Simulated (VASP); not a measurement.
# InP (R3m) in VASP: relaxation of the atoms with LDA

Aim: the relaxation of the atoms of InP with LDA.

All numbers are computed with VASP 6.6.1; they aren't measurements. Logs are shortened: lines on timing, memory, paths and dates and some standing lists are left out, and cuts for length are marked.

**1. The cell of the first run**

It takes space group R3m (No. 160, trigonal). The conventional cell has a = 4.059 Å, b = 4.059 Å, c = 10.188 Å, α = 90.00°, β = 90.00°, γ = 120.00°. In (site symmetry 3m) has 4 P at 2.50 to 2.52 Å within 3.3 Å. Within 3.3 Å of P (site symmetry 3m) lie 4 In at 2.50 to 2.52 Å.

**2. Relaxation of the atoms, LDA (strained cell)**

Input file INCAR:

```
ALGO = Normal ; EDIFF = 1E-7
EDIFFG = -0.002 ; ENCUT = 450
GGA = CA ; GGA_COMPAT = False
IBRION = 2 ; ISIF = 2
ISMEAR = 0 ; LASPH = True
LCHARG = False ; LREAL = False
LWAVE = False ; NELM = 120
NELMIN = 4 ; NSW = 60
PREC = Accurate ; SIGMA = 0.02
```

Input file KPOINTS:

```
k-points
0
Gamma
  9 9 9
```

Input file POSCAR:

```
InP
1.0
    0.0473994382      2.9173003924      2.9173003924
    2.9173003924      0.0473994382      2.9173003924
    2.9173003924      2.9173003924      0.0473994382
In P
1 1
Direct
    0.0014260166      0.0014260166      0.0014260166
    0.2485739834      0.2485739834      0.2485739834
```

Potentials or basis: VASP PAW LDA potentials, release 64 (In_d, P).

Launch:

```
$ cat potpaw_LDA.64/In_d/POTCAR potpaw_LDA.64/P/POTCAR > POTCAR
$ mpirun -np 1 vasp_std > vasp.out
```

OUTCAR:

```text
EDIFF = 1E-7
   EDIFFG = -0.002
   ENCUT = 450
   GGA = CA
   IBRION = 2
   ISIF = 2
   ISMEAR = 0
   LASPH = True
   LREAL = False
   NELM = 120
   NELMIN = 4
   NSW = 60
   PREC = Accurate

 ion  position               nearest neighbor table
   1  0.001  0.001  0.001-   2 2.50   2 2.50   2 2.50   2 2.52
   2  0.249  0.249  0.249-   1 2.50   1 2.50   1 2.50   1 2.52

  LATTYP: Found a trigonal (rhomboedric) cell.
 ALAT       =     4.1259580543
 COS(alpha) =     0.5161795731

  Lattice vectors:

 A1 = (   0.0473994382,   2.9173003924,   2.9173003924)
 A2 = (   2.9173003924,   0.0473994382,   2.9173003924)
 A3 = (   2.9173003924,   2.9173003924,   0.0473994382)

Analysis of symmetry for initial positions (statically):
=====================================================================
 Subroutine PRICEL returns:
 Original cell was already a primitive cell.

 Routine SETGRP: Setting up the symmetry group for a
 trigonal (rhombohedral) supercell.

 Subroutine GETGRP returns: Found  6 space group operations
 (whereof  6 operations were pure point group operations)
 out of a pool of 12 trial point group operations.

The static configuration has the point symmetry C_3v.

Analysis of symmetry for dynamics (positions and initial velocities):
=====================================================================
 Subroutine PRICEL returns:
 Original cell was already a primitive cell.

 Routine SETGRP: Setting up the symmetry group for a
 trigonal (rhombohedral) supercell.

 Subroutine GETGRP returns: Found  6 space group operations
 (whereof  6 operations were pure point group operations)
 out of a pool of 12 trial point group operations.

The dynamic configuration has the point symmetry C_3v.

 Subroutine INISYM returns: Found  6 space group operations
 (whereof  6 operations are pure point group operations),
 and found     1 'primitive' translations

----------------------------------------------------------------------------------------

                                     Primitive cell

  volume of cell :      48.4461

  direct lattice vectors                    reciprocal lattice vectors
     0.047399438  2.917300392  2.917300392    -0.175625989  0.172818092  0.172818092
     2.917300392  0.047399438  2.917300392     0.172818092 -0.175625989  0.172818092
     2.917300392  2.917300392  0.047399438     0.172818092  0.172818092 -0.175625989

  length of vectors
     4.125958054  4.125958054  4.125958054     0.300959588  0.300959588  0.300959588

  position of ions in fractional coordinates (direct lattice)
     0.001426017  0.001426017  0.001426017
     0.248573983  0.248573983  0.248573983

  ion indices of the primitive-cell ions
   primitive index   ion index
                 1           1
                 2           2

----------------------------------------------------------------------------------------

 KPOINTS: k-points

Automatic generation of k-mesh.
 Grid dimensions read from file:
 generate k-points for:    9    9    9

 Generating k-lattice:

  Cartesian coordinates                     Fractional coordinates (reciprocal lattice)
    -0.019513999  0.019202010  0.019202010     0.111111111  0.000000000  0.000000000
     0.019202010 -0.019513999  0.019202010     0.000000000  0.111111111  0.000000000
     0.019202010  0.019202010 -0.019513999     0.000000000  0.000000000  0.111111111

  Length of vectors
     0.033439954  0.033439954  0.033439954

  Shift w.r.t. Gamma in fractional coordinates (k-lattice)
     0.000000000  0.000000000  0.000000000

 Subroutine IBZKPT returns following result:
 ===========================================

 Found     85 irreducible k-points:

 Following reciprocal coordinates:
            Coordinates               Weight
  0.000000  0.000000  0.000000      1.000000
  0.111111 -0.000000 -0.000000      6.000000
  0.222222 -0.000000 -0.000000      6.000000
  0.333333  0.000000 -0.000000      6.000000
  0.444444 -0.000000 -0.000000      6.000000
  0.111111  0.111111  0.000000      6.000000
[... 16 lines left out ...]
 -0.333333  0.333333  0.000000      6.000000
  0.444444  0.444444 -0.000000      6.000000
 [... further k-points ...]
   k-points           NKPTS =     85   k-points in BZ     NKDIM =     85   number of bands    NBANDS=     13
   number of dos      NEDOS =    301   number of ions     NIONS =      2
   total plane-waves  NPLWV =  27000
   dimension x,y,z NGX =    30 NGY =   30 NGZ =   30
   dimension x,y,z NGXF=    60 NGYF=   60 NGZF=   60
   ions per type =               1   1
   NGX,Y,Z   is equivalent  to a cutoff of  12.09, 12.09, 12.09 a.u.
   NGXF,Y,Z  is equivalent  to a cutoff of  24.18, 24.18, 24.18 a.u.
 SYSTEM =  unknown system
   PREC   = accura    normal or accurate (medium, high low for compatibility)
   ISTART =      0    job   : 0-new  1-cont  2-samecut
   ICHARG =      2    charge: 1-file 2-atom 10-const
   ISPIN  =      1    spin polarized calculation?
   LNONCOLLINEAR =      F non collinear calculations
   LSORBIT =      F    spin-orbit coupling
   LASPH  =      T    aspherical Exc in radial PAW
   ENCUT  =  450.0 eV  33.07 Ry    5.75 a.u.   7.14  7.14  7.14*2*pi/ulx,y,z
   NELM   =    120;   NELMIN=  4; NELMDL= -5     # of ELM steps
   EDIFF  = 0.1E-06   stopping-criterion for ELM
   LREAL  =      F    real-space projection
   EDIFFG = -.2E-02   stopping-criterion for IOM
   NSW    =     60    number of steps for IOM
   IBRION =      2    ionic relax: 0-MD 1-quasi-New 2-CG
   NFREE  =      1    steps in history (QN), initial steepest desc. (CG)
   ISIF   =      2    stress and relaxation
   ISYM   =      2    0-nonsym 1-usesym 2-fastsym
   POTIM  = 0.5000    time-step for ionic-motion
   TEBEG  =    0.0;   TEEND  =   0.0 temperature during run
   PSTRESS=    0.0 pullay stress
   NELECT =      18.0000    total number of electrons
   NUPDOWN=      -1.0000    fix difference up-down
   EMIN   =  10.00;   EMAX   =-10.00  energy-range for DOS
   EFERMI =   0.00;   METHOD = LEGACY
   ISMEAR =     0;   SIGMA  =   0.02  broadening in eV -4-tet -1-fermi 0-gaus
   EFERMI_NEDOS =   21; number of points for ismear=-14 and -15
   IALGO  =     38    algorithm
   IMIX   =      4    mixing-type and parameters
     AMIX     =   0.40;   BMIX     =  1.00
     AMIX_MAG =   1.60;   BMIX_MAG =  1.00
  volume/ion in A,a.u.               =      24.22       163.47
  Fermi-wavevector in a.u.,A,eV,Ry     =   1.176918  2.224052 18.845905  1.385135
  Thomas-Fermi vector in A             =   2.313273
   LORBIT       =      0    0 simple, 1 ext, 2 COOP (PROOUT), +10 PAW based schemes
   GGA     = CA    functional components
   LHFCALC =     F    Hartree Fock is set to
   AEXX    =    0.0000 exact exchange contribution
   IVDW    =     0    specifies the selected vdW correction
   LEPSILON=     F    determine dielectric tensor
   LRPA    =     F    only Hartree local field effects (RPA)
 conjugate gradient relaxation of ions
 non-spin polarized calculation
 Gauss-broadening in eV      SIGMA  =   0.02
  energy-cutoff  :      450.00
  volume of cell :       48.45
 maximum number of plane-waves:      1062
 NGX is ok and might be reduce to    30
   NGX = 15   NGY = 15   NGZ = 15

--------------------------------------- Ionic step        1  -------------------------------------------

 number of electron      18.0000002 magnetization

 Free energy of the ion-electron system (eV)
  ---------------------------------------------------
  ext. energy  EPLUGINS =         0.00000000
  ---------------------------------------------------
  free energy    TOTEN  =        -9.66278669 eV

  energy without entropy =       -9.66278669  energy(sigma->0) =       -9.66278669

------------------------ aborting loop because EDIFF is reached ----------------------------------------

  FORCE on cell =-STRESS in cart. coord.  units (eV):
  Direction    XX          YY          ZZ          XY          YZ          ZX
  --------------------------------------------------------------------------------------
  -------------------------------------------------------------------------------------
  Total        0.4798554      0.4798554      0.4798554     -0.2338775     -0.2338775     -0.2338775
  in kB       15.8694577     15.8694577     15.8694577     -7.7346396     -7.7346396     -7.7346396
  external PRESSURE =      15.8694577 kB  Pullay stress =       0.0000000 kB

 VOLUME and BASIS-vectors are now :
 -----------------------------------------------------------------------------
  energy-cutoff  :      450.00
  volume of cell :       48.45
      direct lattice vectors                 reciprocal lattice vectors
     0.047399438  2.917300392  2.917300392    -0.175625989  0.172818092  0.172818092
     2.917300392  0.047399438  2.917300392     0.172818092 -0.175625989  0.172818092
     2.917300392  2.917300392  0.047399438     0.172818092  0.172818092 -0.175625989

 POSITION                                       TOTAL-FORCE (eV/Angst)
 -----------------------------------------------------------------------------------
      0.00839      0.00839      0.00839         0.002109      0.002109      0.002109
      1.46211      1.46211      1.46211        -0.002109     -0.002109     -0.002109
 -----------------------------------------------------------------------------------
    total drift:                               -0.000199     -0.000199     -0.000199

  FREE ENERGIE OF THE ION-ELECTRON SYSTEM (eV)
  ---------------------------------------------------
  free  energy   TOTEN  =        -9.6627866887 eV

  energy  without entropy=       -9.6627866887  energy(sigma->0) =       -9.66278669

--------------------------------------- Ionic step        2  -------------------------------------------

 number of electron      18.0000002 magnetization

 Free energy of the ion-electron system (eV)
  ---------------------------------------------------
  ext. energy  EPLUGINS =         0.00000000
  ---------------------------------------------------
  free energy    TOTEN  =        -9.66278740 eV

  energy without entropy =       -9.66278740  energy(sigma->0) =       -9.66278740

 E-fermi :   5.6148     XC(G=0):  -9.7771

 val. band max:        5.5010886312   @ k =   0.0000   0.0000   0.0000
 cond. band min:       6.1408570659   @ k =   0.0000   0.0000   0.0000
 fundamental gap:      0.6397684348
 Fermi energy:         5.6148155105

 k-point     1 :       0.0000    0.0000    0.0000
  band No.  band energies     occupation
      1      -8.8336      2.00000
      2      -8.8336      2.00000
      3      -8.8334      2.00000
      4      -8.6587      2.00000
      5      -8.6587      2.00000
      6      -6.3736      2.00000
      7       5.3179      2.00000
      8       5.5011      2.00000
      9       5.5011      2.00000
     10       6.1409      0.00000
     11       9.2434      0.00000
     12       9.4948      0.00000
     13       9.4948      0.00000

 k-point     2 :       0.1111   -0.0000   -0.0000
  band No.  band energies     occupation
      1      -8.8523      2.00000
      2      -8.8264      2.00000
      3      -8.8263      2.00000
      4      -8.6591      2.00000
      5      -8.6585      2.00000
      6      -6.2199      2.00000
      7       4.1061      2.00000
      8       5.1751      2.00000
      9       5.3311      2.00000
     10       6.9746      0.00000
     11       9.5124      0.00000
     12       9.5872      0.00000
     13       9.7290      0.00000
[... 321 lines left out ...]
 k-point    23 :      -0.3333    0.3333    0.0000
  band No.  band energies     occupation
      1      -8.9985      2.00000
      2      -8.7665      2.00000
      3      -8.7392      2.00000
      4      -8.6748      2.00000
      5      -8.6464      2.00000
      6      -3.9041      2.00000
      7      -0.2748      2.00000
      8       1.8126      2.00000
      9       3.5704      2.00000
     10       7.7910      0.00000
     11      10.5986      0.00000
     12      12.1849      0.00000
     13      12.4451      0.00000

 k-point    24 :       0.4444    0.4444   -0.0000
  band No.  band energies     occupation
      1      -9.0389      2.00000
      2      -8.7195      2.00000
      3      -8.7195      2.00000
      4      -8.7132      2.00000
      5      -8.6188      2.00000
      6      -3.9317      2.00000
      7      -0.3805      2.00000
      8       2.9131      2.00000
      9       3.0926      2.00000
     10       6.9722      0.00000
     11       7.6709      0.00000
     12      14.3117      0.00000
     13      14.6894      0.00000

 [... further k-points ...]

------------------------ aborting loop because EDIFF is reached ----------------------------------------

  FORCE on cell =-STRESS in cart. coord.  units (eV):
  Direction    XX          YY          ZZ          XY          YZ          ZX
  --------------------------------------------------------------------------------------
  -------------------------------------------------------------------------------------
  Total        0.4845233      0.4845233      0.4845233     -0.2320907     -0.2320907     -0.2320907
  in kB       16.0238339     16.0238339     16.0238339     -7.6755492     -7.6755492     -7.6755492
  external PRESSURE =      16.0238339 kB  Pullay stress =       0.0000000 kB

 VOLUME and BASIS-vectors are now :
 -----------------------------------------------------------------------------
  energy-cutoff  :      450.00
  volume of cell :       48.45
      direct lattice vectors                 reciprocal lattice vectors
     0.047399438  2.917300392  2.917300392    -0.175625989  0.172818092  0.172818092
     2.917300392  0.047399438  2.917300392     0.172818092 -0.175625989  0.172818092
     2.917300392  2.917300392  0.047399438     0.172818092  0.172818092 -0.175625989

 POSITION                                       TOTAL-FORCE (eV/Angst)
 -----------------------------------------------------------------------------------
      0.00849      0.00849      0.00849         0.000273      0.000273      0.000273
      1.46201      1.46201      1.46201        -0.000273     -0.000273     -0.000273
 -----------------------------------------------------------------------------------
    total drift:                               -0.000437     -0.000437     -0.000437

  FREE ENERGIE OF THE ION-ELECTRON SYSTEM (eV)
  ---------------------------------------------------
  free  energy   TOTEN  =        -9.6627873962 eV

  energy  without entropy=       -9.6627873962  energy(sigma->0) =       -9.66278740

 reached required accuracy - stopping structural energy minimisation
```

Run time: 48 s. Hardware: 1 thread of Oxide Virtual Turin-like, shared host; peak memory 0.15 GiB.

Results:

```
Free energy               : -9.6628 eV
Energy gained by relaxing : 0.0 meV/atom
Ionic steps               : 2
Pressure after relaxing   : 1.6 GPa
Band gap on the k mesh    : 0.64 eV
```

Stress tensor (GPa, compression positive):
```
 1.60 -0.77 -0.77
-0.77  1.60 -0.77
-0.77 -0.77  1.60
```

Final structure:
```
CELL_PARAMETERS angstrom
0.04740 2.91730 2.91730
2.91730 0.04740 2.91730
2.91730 2.91730 0.04740
ATOMIC_POSITIONS crystal
In 0.00144 0.00144 0.00144
P 0.24856 0.24856 0.24856
```

Caveat: the cell differs from its parent crystal (strained cell); semilocal functionals underestimate gaps, and a narrow one can read as zero; spin-orbit coupling is left out, which moves the levels of the heavy elements.
